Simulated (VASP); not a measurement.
# WS2 in VASP: single point with PBE+D3(BJ)

Aim: the single point of WS2 with PBE+D3(BJ).

Everything below comes from runs of VASP 6.6.1. Logs are shortened: lines on timing, memory, paths and dates and some standing lists are left out, and cuts for length are marked.

### 1 The cell of the first run

The cell holds a slab with vacuum, 3 atoms: a = 3.160 Å, b = 3.160 Å, c = 20.152 Å, α = 90.00°, β = 90.00°, γ = 120.00°.

### 2 Single point, PBE+D3(BJ)

INCAR reads:

```
SYSTEM = WS2
PREC     = Accurate       ! precision mode
ENCUT    = 400            ! plane-wave cutoff, eV
EDIFF    = 1E-6           ! SCF threshold, eV
ISMEAR   = 0              ! smearing method
SIGMA    = 0.05           ! smearing width, eV
LREAL    = .False.        ! projectors in reciprocal space
LASPH    = .True.         ! aspherical terms in the spheres
NELM     = 120            ! most SCF steps
ALGO     = Normal         ! electronic algorithm
ISIF     = 2              ! what is computed and relaxed
LWAVE    = .False.        ! write WAVECAR
LCHARG   = .False.        ! write CHGCAR
LDIPOL   = .True.       
IDIPOL   = 3            
DIPOL    = 0.5 0.5 0.277
GGA      = PE             ! functional
IVDW     = 12             ! dispersion correction
NBANDS   = 20             ! bands
GGA_COMPAT= .False.      
NELMDL   = -8
```

KPOINTS reads:

```
Automatic mesh
0
Gamma
  9 9 1
  0 0 0
```

POSCAR reads:

```
WS2
1.0
    3.1595456749      0.0000000000      0.0000000000
   -1.5797728375      2.7362468188      0.0000000000
    0.0000000000      0.0000000000     20.1521287294
S W
2 1
Direct
    0.3333333333      0.6666666667      0.1984901969
    0.3333333333      0.6666666667      0.3549068600
    0.6666666667      0.3333333333      0.2766985246
```

Potentials or basis: VASP PAW PBE potentials, release 64 (S, W_sv).

Launch:

```
cat potpaw_PBE.64/S/POTCAR potpaw_PBE.64/W_sv/POTCAR > POTCAR
mpirun -np 1 vasp_std > vasp.out
```

OUTCAR:

```text
SYSTEM = WS2
   PREC = Accurate
   ENCUT = 400
   EDIFF = 1E-6
   ISMEAR = 0
   LREAL = .False.
   LASPH = .True.
   NELM = 120
   ISIF = 2
   GGA = PE
   IVDW = 12
   NELMDL = -8
 IVDW          = 12

 ion  position               nearest neighbor table
   1  0.333  0.667  0.198-   3 2.41   3 2.41   3 2.41
   2  0.333  0.667  0.355-   3 2.41   3 2.41   3 2.41
   3  0.667  0.333  0.277-   1 2.41   1 2.41   1 2.41   2 2.41   2 2.41   2 2.41

  LATTYP: Found a hexagonal cell.
 ALAT       =     3.1595456749
 C/A-ratio  =     6.3781729410

  Lattice vectors:

 A1 = (   3.1595456749,   0.0000000000,   0.0000000000)
 A2 = (  -1.5797728375,   2.7362468188,   0.0000000000)
 A3 = (   0.0000000000,   0.0000000000,  20.1521287294)

Analysis of symmetry for initial positions (statically):
=====================================================================
 Subroutine PRICEL returns:
 Original cell was already a primitive cell.

 Routine SETGRP: Setting up the symmetry group for a
 hexagonal supercell.

 Subroutine GETGRP returns: Found 12 space group operations
 (whereof  6 operations were pure point group operations)
 out of a pool of 24 trial point group operations.

The static configuration has the point symmetry C_3v.
 The point group associated with its full space group is D_3h.

Analysis of symmetry for dynamics (positions and initial velocities):
=====================================================================
 Subroutine PRICEL returns:
 Original cell was already a primitive cell.

 Routine SETGRP: Setting up the symmetry group for a
 hexagonal supercell.

 Subroutine GETGRP returns: Found 12 space group operations
 (whereof  6 operations were pure point group operations)
 out of a pool of 24 trial point group operations.

The dynamic configuration has the point symmetry C_3v.
 The point group associated with its full space group is D_3h.

 Subroutine INISYM returns: Found 12 space group operations
 (whereof  6 operations are pure point group operations),
 and found     1 'primitive' translations

----------------------------------------------------------------------------------------

                                     Primitive cell

  volume of cell :     174.2211

  direct lattice vectors                    reciprocal lattice vectors
     3.159545675  0.000000000  0.000000000     0.316501201  0.182732053  0.000000000
    -1.579772837  2.736246819  0.000000000     0.000000000  0.365464107  0.000000000
     0.000000000  0.000000000 20.152128729     0.000000000  0.000000000  0.049622549

  length of vectors
     3.159545675  3.159545675 20.152128729     0.365464107  0.365464107  0.049622549

  position of ions in fractional coordinates (direct lattice)
     0.333333333  0.666666667  0.198490197
     0.333333333  0.666666667  0.354906860
     0.666666667  0.333333333  0.276698525

  ion indices of the primitive-cell ions
   primitive index   ion index
                 1           1
                 2           2
                 3           3

----------------------------------------------------------------------------------------

 KPOINTS: Automatic mesh

Automatic generation of k-mesh.
 Grid dimensions read from file:
 generate k-points for:    9    9    1

 Generating k-lattice:

  Cartesian coordinates                     Fractional coordinates (reciprocal lattice)
     0.035166800  0.020303561  0.000000000     0.111111111  0.000000000  0.000000000
     0.000000000  0.040607123  0.000000000     0.000000000  0.111111111  0.000000000
     0.000000000  0.000000000  0.049622549     0.000000000  0.000000000  1.000000000

  Length of vectors
     0.040607123  0.040607123  0.049622549

  Shift w.r.t. Gamma in fractional coordinates (k-lattice)
     0.000000000  0.000000000  0.000000000

 Subroutine IBZKPT returns following result:
 ===========================================

 Found     12 irreducible k-points:

 Following reciprocal coordinates:
            Coordinates               Weight
  0.000000  0.000000  0.000000      1.000000
  0.111111  0.000000  0.000000      6.000000
  0.222222 -0.000000  0.000000      6.000000
  0.333333 -0.000000  0.000000      6.000000
  0.444444 -0.000000  0.000000      6.000000
  0.111111  0.111111  0.000000      6.000000
  0.222222  0.111111  0.000000     12.000000
  0.333333  0.111111  0.000000     12.000000
  0.444444  0.111111  0.000000      6.000000
  0.222222  0.222222  0.000000      6.000000
  0.333333  0.222222  0.000000     12.000000
  0.333333  0.333333  0.000000      2.000000
   k-points           NKPTS =     12   k-points in BZ     NKDIM =     12   number of bands    NBANDS=     20
   number of dos      NEDOS =    301   number of ions     NIONS =      3
   total plane-waves  NPLWV =  80640
   dimension x,y,z NGX =    24 NGY =   24 NGZ =  140
   dimension x,y,z NGXF=    48 NGYF=   48 NGZF=  280
   ions per type =               2   1
   NGX,Y,Z   is equivalent  to a cutoff of  12.63, 12.63, 11.55 a.u.
   NGXF,Y,Z  is equivalent  to a cutoff of  25.26, 25.26, 23.10 a.u.
 SYSTEM =  WS2
   PREC   = accura    normal or accurate (medium, high low for compatibility)
   ISTART =      0    job   : 0-new  1-cont  2-samecut
   ICHARG =      2    charge: 1-file 2-atom 10-const
   ISPIN  =      1    spin polarized calculation?
   LNONCOLLINEAR =      F non collinear calculations
   LSORBIT =      F    spin-orbit coupling
   LASPH  =      T    aspherical Exc in radial PAW
   ENCUT  =  400.0 eV  29.40 Ry    5.42 a.u.   5.15  5.15 32.86*2*pi/ulx,y,z
   NELM   =    120;   NELMIN=  2; NELMDL= -8     # of ELM steps
   EDIFF  = 0.1E-05   stopping-criterion for ELM
   LREAL  =      F    real-space projection
   EDIFFG = 0.1E-04   stopping-criterion for IOM
   NSW    =      0    number of steps for IOM
   IBRION =     -1    ionic relax: 0-MD 1-quasi-New 2-CG
   NFREE  =      0    steps in history (QN), initial steepest desc. (CG)
   ISIF   =      2    stress and relaxation
   ISYM   =      2    0-nonsym 1-usesym 2-fastsym
   POTIM  = 0.5000    time-step for ionic-motion
   TEBEG  =    0.0;   TEEND  =   0.0 temperature during run
   PSTRESS=    0.0 pullay stress
   NELECT =      26.0000    total number of electrons
   NUPDOWN=      -1.0000    fix difference up-down
   EMIN   =  10.00;   EMAX   =-10.00  energy-range for DOS
   EFERMI =   0.00;   METHOD = LEGACY
   ISMEAR =     0;   SIGMA  =   0.05  broadening in eV -4-tet -1-fermi 0-gaus
   EFERMI_NEDOS =   21; number of points for ismear=-14 and -15
   IALGO  =     38    algorithm
   IMIX   =      4    mixing-type and parameters
     AMIX     =   0.40;   BMIX     =  1.00
     AMIX_MAG =   1.60;   BMIX_MAG =  1.00
  volume/ion in A,a.u.               =      58.07       391.90
  Fermi-wavevector in a.u.,A,eV,Ry     =   0.868358  1.640959 10.259423  0.754046
  Thomas-Fermi vector in A             =   1.987025
   LORBIT       =      0    0 simple, 1 ext, 2 COOP (PROOUT), +10 PAW based schemes
   GGA     = PE    functional components
   LHFCALC =     F    Hartree Fock is set to
   AEXX    =    0.0000 exact exchange contribution
   IVDW    =    12    specifies the selected vdW correction
   LEPSILON=     F    determine dielectric tensor
   LRPA    =     F    only Hartree local field effects (RPA)
 non-spin polarized calculation
 Gauss-broadening in eV      SIGMA  =   0.05
  energy-cutoff  :      400.00
  volume of cell :      174.22
 maximum number of plane-waves:      3185
 NGX is ok and might be reduce to    24

 dipolmoment           0.000000      0.000000      0.000010 electrons x Angstroem

 number of electron      25.9999995 magnetization

 dipolmoment           0.000000      0.000000     -0.000007 electrons x Angstroem

 Free energy of the ion-electron system (eV)
  ---------------------------------------------------
  ext. energy  EPLUGINS =         0.00000000
  ---------------------------------------------------
  free energy    TOTEN  =       -23.66512792 eV

  energy without entropy =      -23.66512792  energy(sigma->0) =      -23.66512792

 E-fermi :  -1.4335     XC(G=0):  -3.8658

 val. band max:       -1.8339987249   @ k =   0.3333   0.3333   0.0000
 cond. band min:       0.0888461399   @ k =   0.3333   0.3333   0.0000
 fundamental gap:      1.9228448648
 Fermi energy:        -1.4335257000

 k-point     1 :       0.0000    0.0000    0.0000
  band No.  band energies     occupation
      1     -75.8424      2.00000
      2     -40.0930      2.00000
      3     -39.9190      2.00000
      4     -39.9190      2.00000
      5     -16.6571      2.00000
      6     -15.0332      2.00000
[... 12 lines left out ...]
     19       3.5068      0.00000
     20       3.7776      0.00000

 k-point     2 :       0.1111    0.0000    0.0000
  band No.  band energies     occupation
      1     -75.8402      2.00000
      2     -40.0853      2.00000
      3     -39.9617      2.00000
      4     -39.9289      2.00000
      5     -16.4504      2.00000
      6     -14.9554      2.00000
[... 12 lines left out ...]
     19       3.7549      0.00000
     20       4.3313      0.00000

 k-point     3 :       0.2222   -0.0000    0.0000
  band No.  band energies     occupation
      1     -75.8347      2.00000
      2     -40.0687      2.00000
      3     -40.0658      2.00000
      4     -39.9540      2.00000
      5     -15.8863      2.00000
      6     -14.7447      2.00000
[... 12 lines left out ...]
     19       4.4508      0.00000
     20       5.1064      0.00000

 k-point     4 :       0.3333   -0.0000    0.0000
  band No.  band energies     occupation
      1     -75.8285      2.00000
      2     -40.1879      2.00000
      3     -40.0435      2.00000
      4     -39.9823      2.00000
      5     -15.1415      2.00000
      6     -14.4746      2.00000
[... 153 lines left out ...]
 k-point    11 :       0.3333    0.2222    0.0000
  band No.  band energies     occupation
      1     -75.8226      2.00000
      2     -40.2221      2.00000
      3     -40.0874      2.00000
      4     -40.0224      2.00000
      5     -14.3043      2.00000
      6     -14.1469      2.00000
[... 12 lines left out ...]
     19       6.2408      0.00000
     20       7.1195      0.00000

 k-point    12 :       0.3333    0.3333    0.0000
  band No.  band energies     occupation
      1     -75.8215      2.00000
      2     -40.1849      2.00000
      3     -40.1506      2.00000
      4     -40.0186      2.00000
      5     -14.1362      2.00000
      6     -14.0706      2.00000
[... 12 lines left out ...]
     19       5.3235      0.00000
     20       7.5017      0.00000

------------------------ aborting loop because EDIFF is reached ----------------------------------------

 vacuum level on the upper side and lower side of the slab       (xc-potential included)        -0.231        -0.233

 Edisp (eV)   -0.93085

 E8    (eV) :    -0.4184

  FORCE on cell =-STRESS in cart. coord.  units (eV):
  Direction    XX          YY          ZZ          XY          YZ          ZX
  --------------------------------------------------------------------------------------
  -------------------------------------------------------------------------------------
  Total      -0.01493    -0.01493    -0.02176     0.00000     0.00000     0.00000
  in kB      -0.13729    -0.13729    -0.20007     0.00000     0.00000     0.00000
  external pressure =       -0.16 kB  Pullay stress =        0.00 kB

 VOLUME and BASIS-vectors are now :
 -----------------------------------------------------------------------------
  energy-cutoff  :      400.00
  volume of cell :      174.22
      direct lattice vectors                 reciprocal lattice vectors
     3.159545675  0.000000000  0.000000000     0.316501201  0.182732053  0.000000000
    -1.579772837  2.736246819  0.000000000     0.000000000  0.365464107  0.000000000
     0.000000000  0.000000000 20.152128729     0.000000000  0.000000000  0.049622549

 POSITION                                       TOTAL-FORCE (eV/Angst)
 -----------------------------------------------------------------------------------
     -0.00000      1.82416      4.00000        -0.000000      0.000000     -0.003869
     -0.00000      1.82416      7.15213        -0.000000      0.000000      0.003869
      1.57977      0.91208      5.57606         0.000000     -0.000000      0.000000
 -----------------------------------------------------------------------------------
    total drift:                               -0.000000     -0.000000     -0.000323

  FREE ENERGIE OF THE ION-ELECTRON SYSTEM (eV)
  ---------------------------------------------------
  free  energy   TOTEN  =       -24.5959745584 eV

  energy  without entropy=      -24.5959745584  energy(sigma->0) =      -24.59597456

 vacuum level on the upper side and lower side of the slab         3.639         3.638
```

It took 52 s on 1 thread of Intel Xeon Platinum 8259CL at 2.50GHz (Skylake/Cascade Lake), shared host; peak memory 0.27 GiB.

Results:

| Quantity | Value |
| --- | --- |
| Free energy | -24.5960 eV |
| Largest force | 0.004 eV/Å |
| Band gap on the k mesh | 1.92 eV |
| Dispersion energy per atom | -0.310 eV |

Forces on the atoms (eV/Å):
```
S    0.000  0.000 -0.004
S    0.000  0.000  0.004
W    0.000  0.000  0.000
```

Caveat: spin-orbit coupling is left out, which moves the levels of the heavy elements.
